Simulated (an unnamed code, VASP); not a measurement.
One calculation of Y3NbO2, two programs

Contents of INCAR:

```
PREC = Accurate ; ENCUT = 520
EDIFF = 1E-6 ; ISMEAR = 0
SIGMA = 0.1 ; LREAL = False
LASPH = True ; NELM = 60
ALGO = Normal ; ISIF = 2
LWAVE = False ; LCHARG = False
GGA = PE ; NBANDS = 38
```

Contents of KPOINTS:

```
Automatic mesh
0
Gamma
  6 6 4
```

File POSCAR:

```
Y3NbO2
1.0
    4.6311115800      0.0000000000      0.0000000000
   -2.3155557900      4.0106602800      0.0000000000
    0.0000000000      0.0000000000      6.3387615800
Y Nb O
3 1 2
Direct
    0.3333333300      0.6666666700      0.8376676400
    0.6666666700      0.3333333300      0.1623323600
    0.0000000000      0.0000000000      0.5000000000
    0.0000000000      0.0000000000      0.0000000000
    0.0000000000      0.0000000000      0.7495528500
    0.0000000000      0.0000000000      0.2504471500
```

Input for the unnamed code:

```yaml
crystal:
  lattice:
    - [4.63111158, 0.0, 0.0]
    - [-2.31555579, 4.01066028, 0.0]
    - [0.0, 0.0, 6.33876158]
  atoms:
    - { symbol: "Y", position: [0.33333333, 0.66666667, 0.83766764] }
    - { symbol: "Y", position: [0.66666667, 0.33333333, 0.16233236] }
    - { symbol: "Y", position: [0.0, 0.0, 0.5] }
    - { symbol: Nb, position: [0.0, 0.0, 0.0] }
    - { symbol: O, position: [0.0, 0.0, 0.74955285] }
    - { symbol: O, position: [0.0, 0.0, 0.25044715] }
basis:
  ecutwfc: 420
kpoints:
  mp_grid: { grid: [6, 6, 4] }
hamiltonian:
  xc: pbe
scf:
  occupations: { method: gaussian, width: 0.1 }
  lower_state_search: "off"
output:
  forces: true
  stress: true
  eigenvalues: true
```

Alike in both runs: task single point; functional PBE; k mesh 6 × 6 × 4; occupations gaussian, width 0.1 eV; no spin polarisation.

|  | VASP | unnamed code |
| --- | --- | --- |
| version | VASP 6.6.1 | unnamed code |
| potentials or method | VASP PAW PBE potentials, release 64 (Y_sv, Nb_sv, O) | scalar-relativistic, plane waves, PAW |
| plane-wave cutoff (eV) | 520 | 420 |
| valence electrons in the cell | 58 | 58 |

The unnamed code gave:

* gap on the k mesh at the Fermi level (eV): none
* rms of the force components (eV/Å): 2.087

Estimate VASP's values.

gap on the k mesh at the Fermi level (eV): none; rms of the force components (eV/Å): 2.679.

Atom by atom the forces differ by 0.607 eV/Å (rms over components). A gap of «none» marks a metal or a gap that the smearing closes.

Cost of the runs:

|  | unnamed code | VASP |
| --- | --- | --- |
| wall time | 4.3 s | not given |
| run on | 1 thread | 1 core |
| processor | Intel Xeon 6975P-C (Granite Rapids) | Intel Xeon Platinum 8488C (Sapphire Rapids) |
| launch command | `dft run input.yaml --threads 1 --pin off --max-ram 2560MiB --backend cpu --events-out ev --progress --plain --runs-dir out` | `mpirun -np 1 vasp_std > vasp.out` |

Each time is that of a single run on a host shared with other jobs, which can slow it. A run may also have computed things that aren't shown. The unnamed code was a development build. These times show the scale of the cost.
